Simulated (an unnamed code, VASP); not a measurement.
Two plane-wave programs on MnS

The input INCAR:

```
PREC     = Accurate       # precision mode
ENCUT    = 520            # plane-wave cutoff, eV
EDIFF    = 1E-6           # SCF threshold, eV
ISMEAR   = -1             # smearing method
SIGMA    = 0.05           # smearing width, eV
LREAL    = F              # projectors in reciprocal space
LASPH    = T              # aspherical terms in the spheres
NELM     = 150            # most SCF steps
ALGO     = Normal         # electronic algorithm
ISIF     = 2              # what is computed and relaxed
LWAVE    = F              # write WAVECAR
LCHARG   = F              # write CHGCAR
ISPIN    = 2              # spin polarisation
MAGMOM   = 4 0            # initial moments
LORBIT   = 11             # projections on sites
LMAXMIX  = 4              # l up to which the mixer works
GGA      = CA             # functional
NBANDS   = 20             # bands
```

The input KPOINTS:

```
Automatic mesh
0
Gamma
  9 9 9
```

File POSCAR:

```
MnS
1.0
    0.0000000000      2.5692997390      2.5692997390
    2.5692997390      0.0000000000      2.5692997390
    2.5692997390      2.5692997390      0.0000000000
Mn S
1 1
Direct
    0.0000000000      0.0000000000      0.0000000000
    0.5000000000      0.5000000000      0.5000000000
```

File input.yaml:

```yaml
crystal:
  lattice:
    - [0.0, 2.569299739, 2.569299739]
    - [2.569299739, 0.0, 2.569299739]
    - [2.569299739, 2.569299739, 0.0]
  atoms:
    - { symbol: Mn, position: [0.0, 0.0, 0.0], spin: 4.0 }
    - { symbol: S, position: [0.5, 0.5, 0.5] }
hamiltonian:
  xc: lda
  pseudopotentials: { kind: paw }
magnetization:
  spin_polarized: true
kpoints:
  mp_grid: { grid: [9, 9, 9] }
scf:
  occupations: { method: fermi_dirac, width: 0.05 }
output:
  forces: true
  stress: true
  eigenvalues: true
  write_density: true
  write_potential: true
  elf: true
  volumetric_format: npy
```

Alike in both runs: task single point; functional LDA; k mesh 9 × 9 × 9; occupations fermi-dirac, width 0.05 eV; collinear spin.

```csv
,VASP,unnamed code
version,VASP 6.6.1,unnamed code
potentials or method,"VASP PAW LDA potentials, release 64 (Mn_pv, S)",unnamed-code PAW
plane-wave cutoff (eV),520,420
valence electrons in the cell,19,21
```

|  | VASP | unnamed code | unnamed code less VASP |
| --- | --- | --- | --- |
| gap on the k mesh at the Fermi level (eV) | none | none | - |
| pressure (GPa) | -11.6 | -10.6 | +1.04 |
| net moment per atom (μB) | 2.17 | 2.21 | +0.043 |
| size of the moment on the site where the two differ most (μB) | 0.08 | 0.13 | +0.047 |

LDA's correlation is that of Perdew and Zunger in VASP and of Perdew and Wang (1992) in the unnamed code. Site moments also hang on the region over which each program counts them. A gap of «none» marks a metal or a gap that the smearing closes. VASP's potentials hold 19 valence electrons a cell and the unnamed code's 21, so a difference there can come from the potentials and not from the codes.

Time and hardware:

- unnamed code: 2.4 s of wall time on 2 threads of an Arm Neoverse V1, started by `dft run input.yaml --threads 2 --pin off --max-ram 5632MiB --backend cpu --events-out ev --progress --plain --runs-dir out`.

Each time is that of a single run on a host shared with other jobs, which can slow it. A time includes anything else that the run computed. The unnamed code was a development build.
